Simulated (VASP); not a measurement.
# Si4N (R3m) in VASP: single point with PBE

Aim: the single point of Si4N with PBE.

Program: VASP 6.6.1. These are calculated values, not measurements. Logs are shortened: lines on timing, memory, paths and dates and some standing lists are left out, and cuts for length are marked.

### 1 The cell of the first run

Symmetry: R3m, No. 160, trigonal system. The conventional cell has a = 5.017 Å, b = 5.017 Å, c = 11.623 Å, α = 90.00°, β = 90.00°, γ = 120.00°. Within 3.2 Å of Si (site symmetry 3m) lie 9 Si at 2.44 to 3.18 Å and 4 N at 2.94 to 3.04 Å. Si (site symmetry m) has 1 N at 1.83 Å and 3 Si at 2.39 to 2.44 Å within 2.5 Å. N (site symmetry 3m) has 3 Si at 1.83 Å within 2.4 Å.

The cell was generated, and may not be a known phase.

### 2 Single point, PBE

INCAR reads:

```
SYSTEM = Si4N
PREC = Accurate ; ENCUT = 600
EDIFF = 1E-6 ; ISMEAR = 0
SIGMA = 0.2 ; LREAL = .False.
LASPH = .True. ; NELM = 120
ALGO = Normal ; ISIF = 2
LWAVE = .False. ; LCHARG = .False.
GGA = PE ; NBANDS = 18
GGA_COMPAT = .False.
```

KPOINTS reads:

```
Automatic mesh
0
Gamma
  4 4 4
  0 0 0
```

POSCAR reads:

```
Si4N
1.0
    2.5083754134      1.4482112215      3.8744920490
   -2.5083754134      1.4482112215      3.8744920490
    0.0000000000     -2.8964224390      3.8744920505
Si N
4 1
Direct
    0.2332581531      0.2332581531      0.2332581531
    0.5721120157      0.0492763882      0.5721120157
    0.5721120157      0.5721120157      0.0492763882
    0.0492763882      0.5721120157      0.5721120157
    0.4861182173      0.4861182173      0.4861182173
```

Potentials or basis: VASP PAW PBE potentials, release 64 (Si, N).

Run with:

```
$ cat potpaw_PBE.64/Si/POTCAR potpaw_PBE.64/N/POTCAR > POTCAR
$ mpirun -np 1 vasp_std > vasp.out
```

OUTCAR:

```text
SYSTEM = Si4N
   PREC = Accurate
   ENCUT = 600
   EDIFF = 1E-6
   ISMEAR = 0
   LREAL = .False.
   LASPH = .True.
   NELM = 120
   ISIF = 2
   GGA = PE

 ion  position               nearest neighbor table
   1  0.233  0.233  0.233-   2 2.44   4 2.44   3 2.44
   2  0.572  0.049  0.572-   5 1.83   4 2.39   3 2.39   1 2.44   4 2.62   3 2.62
   3  0.572  0.572  0.049-   5 1.83   4 2.39   2 2.39   1 2.44   2 2.62   4 2.62
   4  0.049  0.572  0.572-   5 1.83   2 2.39   3 2.39   1 2.44   2 2.62   3 2.62
   5  0.486  0.486  0.486-   2 1.83   4 1.83   3 1.83

  LATTYP: Found a trigonal (rhomboedric) cell.
 ALAT       =     4.8374530069
 COS(alpha) =     0.4622486022

  Lattice vectors:

 A1 = (   2.5083754134,   1.4482112215,   3.8744920490)
 A2 = (  -2.5083754134,   1.4482112215,   3.8744920490)
 A3 = (   0.0000000000,  -2.8964224390,   3.8744920505)

Analysis of symmetry for initial positions (statically):
=====================================================================
 Subroutine PRICEL returns:
 Original cell was already a primitive cell.

 Routine SETGRP: Setting up the symmetry group for a
 trigonal (rhombohedral) supercell.

 Subroutine GETGRP returns: Found  6 space group operations
 (whereof  6 operations were pure point group operations)
 out of a pool of 12 trial point group operations.

The static configuration has the point symmetry C_3v.

Analysis of symmetry for dynamics (positions and initial velocities):
=====================================================================
 Subroutine PRICEL returns:
 Original cell was already a primitive cell.

 Routine SETGRP: Setting up the symmetry group for a
 trigonal (rhombohedral) supercell.

 Subroutine GETGRP returns: Found  6 space group operations
 (whereof  6 operations were pure point group operations)
 out of a pool of 12 trial point group operations.

The dynamic configuration has the point symmetry C_3v.

 Subroutine INISYM returns: Found  6 space group operations
 (whereof  6 operations are pure point group operations),
 and found     1 'primitive' translations

----------------------------------------------------------------------------------------

                                     Primitive cell

  volume of cell :      84.4482

  direct lattice vectors                    reciprocal lattice vectors
     2.508375413  1.448211222  3.874492049     0.199332204  0.115084502  0.086032783
[... 81 lines left out ...]
   LREAL  =      F    real-space projection
   EDIFFG = 0.1E-04   stopping-criterion for IOM
   NSW    =      0    number of steps for IOM
   IBRION =     -1    ionic relax: 0-MD 1-quasi-New 2-CG
   NFREE  =      0    steps in history (QN), initial steepest desc. (CG)
   ISIF   =      2    stress and relaxation
   ISYM   =      2    0-nonsym 1-usesym 2-fastsym
   POTIM  = 0.5000    time-step for ionic-motion
   TEBEG  =    0.0;   TEEND  =   0.0 temperature during run
   PSTRESS=    0.0 pullay stress
   NELECT =      21.0000    total number of electrons
   NUPDOWN=      -1.0000    fix difference up-down
   EMIN   =  10.00;   EMAX   =-10.00  energy-range for DOS
   EFERMI =   0.00;   METHOD = LEGACY
   ISMEAR =     0;   SIGMA  =   0.20  broadening in eV -4-tet -1-fermi 0-gaus
   EFERMI_NEDOS =   21; number of points for ismear=-14 and -15
   IALGO  =     38    algorithm
   IMIX   =      4    mixing-type and parameters
     AMIX     =   0.40;   BMIX     =  1.00
     AMIX_MAG =   1.60;   BMIX_MAG =  1.00
  volume/ion in A,a.u.               =      16.89       113.98
  Fermi-wavevector in a.u.,A,eV,Ry     =   1.029480  1.945434 14.419841  1.059828
  Thomas-Fermi vector in A             =   2.163529
   LORBIT       =      0    0 simple, 1 ext, 2 COOP (PROOUT), +10 PAW based schemes
   GGA     = PE    functional components
   LHFCALC =     F    Hartree Fock is set to
   AEXX    =    0.0000 exact exchange contribution
   IVDW    =     0    specifies the selected vdW correction
   LEPSILON=     F    determine dielectric tensor
   LRPA    =     F    only Hartree local field effects (RPA)
 non-spin polarized calculation
 Gauss-broadening in eV      SIGMA  =   0.20
  energy-cutoff  :      600.00
  volume of cell :       84.45
 maximum number of plane-waves:      2830
 NGX is ok and might be reduce to    40

 number of electron      21.0000000 magnetization

 Free energy of the ion-electron system (eV)
  ---------------------------------------------------
  ext. energy  EPLUGINS =         0.00000000
  ---------------------------------------------------
  free energy    TOTEN  =       -27.42165935 eV

  energy without entropy =      -27.39464957  energy(sigma->0) =      -27.40815446

 E-fermi :   6.4029     XC(G=0):  -9.7663

 val. band max:        6.3575018391   @ k =   0.5000  -0.0000   0.0000
 cond. band min:       6.4582859356   @ k =  -0.2500   0.2500   0.0000
 fundamental gap:      0.1007840965
 Fermi energy:         6.4029298904

 k-point     1 :       0.0000    0.0000    0.0000
  band No.  band energies     occupation
      1     -10.9757      2.00000
      2      -3.9683      2.00000
      3      -0.8078      2.00000
      4      -0.8078      2.00000
      5      -0.7415      2.00000
      6       1.2991      2.00000
[... 250 lines left out ...]
      5      -1.1931      2.00000
      6       2.6718      2.00000
[... 10 lines left out ...]
     17      12.7597      0.00000
     18      13.8414      0.00000

------------------------ aborting loop because EDIFF is reached ----------------------------------------

  FORCE on cell =-STRESS in cart. coord.  units (eV):
  Direction    XX          YY          ZZ          XY          YZ          ZX
  --------------------------------------------------------------------------------------
  -------------------------------------------------------------------------------------
  Total        0.2878671      0.2878671     -0.0780719      0.0000000     -0.0000000      0.0000000
  in kB        5.4615023      5.4615023     -1.4812035      0.0000000     -0.0000000      0.0000000
  external PRESSURE =       3.1472670 kB  Pullay stress =       0.0000000 kB

 VOLUME and BASIS-vectors are now :
 -----------------------------------------------------------------------------
  energy-cutoff  :      600.00
  volume of cell :       84.45
      direct lattice vectors                 reciprocal lattice vectors
     2.508375413  1.448211222  3.874492049     0.199332204  0.115084502  0.086032783
    -2.508375413  1.448211222  3.874492049    -0.199332204  0.115084502  0.086032783
     0.000000000 -2.896422439  3.874492050     0.000000000 -0.230169003  0.086032783

 POSITION                                       TOTAL-FORCE (eV/Angst)
 -----------------------------------------------------------------------------------
      0.00000      0.00000      2.71127         0.000000      0.000000      0.006890
      1.31147     -0.75718      4.62421         0.008340     -0.004815     -0.002511
      0.00000      1.51435      4.62421         0.000000      0.009630     -0.002511
     -1.31147     -0.75718      4.62421        -0.008340     -0.004815     -0.002511
      0.00000      0.00000      5.65038         0.000000      0.000000      0.000642
 -----------------------------------------------------------------------------------
    total drift:                               -0.000000      0.000000      0.000230

  FREE ENERGIE OF THE ION-ELECTRON SYSTEM (eV)
  ---------------------------------------------------
  free  energy   TOTEN  =       -27.4216593479 eV

  energy  without entropy=      -27.3946495692  energy(sigma->0) =      -27.40815446
```

OSZICAR:

```text
N       E                     dE             d eps       ncg     rms          rms(c)
DAV:   1     0.690831077630E+02    0.69083E+02   -0.94047E+03   468   0.109E+03
DAV:   2    -0.231700330754E+02   -0.92253E+02   -0.88893E+02   620   0.183E+02
DAV:   3    -0.295796647396E+02   -0.64096E+01   -0.63517E+01   632   0.485E+01
DAV:   4    -0.296646292142E+02   -0.84964E-01   -0.84870E-01   598   0.643E+00
DAV:   5    -0.296658344152E+02   -0.12052E-02   -0.12050E-02   620   0.739E-01    0.107E+01
DAV:   6    -0.274826022871E+02    0.21832E+01   -0.86288E+00   640   0.242E+01    0.559E+00
DAV:   7    -0.274464630572E+02    0.36139E-01   -0.12950E+00   502   0.826E+00    0.301E+00
DAV:   8    -0.274362765930E+02    0.10186E-01   -0.40523E-01   614   0.384E+00    0.869E-01
DAV:   9    -0.274197551513E+02    0.16521E-01   -0.90001E-02   654   0.245E+00    0.292E-01
DAV:  10    -0.274213661587E+02   -0.16110E-02   -0.16506E-02   510   0.837E-01    0.165E-01
DAV:  11    -0.274215728171E+02   -0.20666E-03   -0.14204E-03   612   0.234E-01    0.667E-02
DAV:  12    -0.274216435165E+02   -0.70699E-04   -0.11455E-04   542   0.651E-02    0.142E-02
DAV:  13    -0.274216578703E+02   -0.14354E-04   -0.21709E-05   586   0.324E-02    0.116E-02
DAV:  14    -0.274216589070E+02   -0.10367E-05   -0.11779E-05   548   0.267E-02    0.228E-03
DAV:  15    -0.274216593479E+02   -0.44090E-06   -0.27274E-06   524   0.103E-02
   1 F= -.27421659E+02 E0= -.27408154E+02  d E =-.270098E-01
```

stdout:

```text
POSCAR found type information on POSCAR SiN
 POSCAR found :  2 types and       5 ions
 scaLAPACK will be used
 LDA part: xc-table for (Slater+PW92), standard interpolation
 POSCAR, INCAR and KPOINTS ok, starting setup
 FFT: planning ... GRIDC
 FFT: planning ... GRID_SOFT
 FFT: planning ... GRID
 WAVECAR not read
 entering main loop
```

Run time: 26 s. Hardware: 1 thread of Intel Xeon 8481C, shared host; peak memory 0.23 GiB.

What came out:

```
Free energy            : -27.4217 eV
Pressure               : 0.3 GPa
Largest force          : 0.010 eV/Å
Band gap on the k mesh : zero (an odd number of electrons rules out a gap without spin polarisation)
```

Forces on the atoms (eV/Å):
```
Si   0.000  0.000  0.007
Si   0.008 -0.005 -0.003
Si   0.000  0.010 -0.003
Si  -0.008 -0.005 -0.003
N    0.000  0.000  0.001
```

Levels at points of the mesh, in eV from the Fermi level:
| k point | band 8 | band 9 | band 10 | band 11 | band 12 | band 13 | band 14 | band 15 |
| --- | --- | --- | --- | --- | --- | --- | --- | --- |
| (0.00, 0.00, 0.00) | -4.10 | -2.66 | -1.69 | -1.69 | 1.70 | 1.97 | 1.97 | 3.03 |
| (0.50, 0.00, 0.00) | -3.28 | -1.39 | -1.21 | -1.15 | -0.05 | 1.80 | 2.78 | 4.60 |
| (0.50, 0.50, 0.00) | -2.52 | -1.53 | 0.18 | 0.38 | 1.02 | 2.19 | 2.95 | 3.53 |
| (0.50, 0.50, 0.50) | -3.65 | -1.73 | -1.73 | -1.66 | 0.17 | 3.19 | 3.19 | 4.52 |

Caveat: the k points lie up to 0.39 Å⁻¹ apart, too coarse for converged energies and pressures of a metal; an odd number of electrons without spin polarisation forces a metal; a magnetic or distorted state may lie lower.

The gap in the log of VASP goes by the Fermi energy; the results here count the filled bands.